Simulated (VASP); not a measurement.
**TaC: vibrations by perturbation theory with LDA**

Crystal: TaC.

```xyz
2
Lattice="0.0000 2.2230 2.2230 2.2230 0.0000 2.2230 2.2230 2.2230 0.0000" Properties=species:S:1:pos:R:3 pbc="T T T"
Ta    0.0000    0.0000    0.0000
C     2.2230    2.2230    2.2230
```

```yaml
Program: VASP 6.6.1
Task: vibrations by perturbation theory
Functional: LDA
Potentials_or_basis: VASP PAW LDA potentials, release 64 (Ta_pv, C)
Cutoff: 600 eV
k_mesh: 7 × 7 × 7
Occupations: fermi-dirac, width 0.05 eV
Spin: no spin polarisation
Dipole_correction: no
Further_INCAR_settings: ALGO = Normal; EDIFF = 1e-08; NBANDS = 14; IBRION = 8; NSW = 1
```

The highest phonon frequency at Γ is 551 cm⁻¹.

Phonon frequencies in cm⁻¹ (negative: imaginary):
| q point | frequencies |
| --- | --- |
| (0.000, 0.000, 0.000) | 0 0 0 551 551 551 |

It took 110 s on 1 thread of Intel Xeon 8259CL (shared host), peak memory 0.15 GiB.

Caveat: the cell stands under pressure or tension, which shifts response properties.
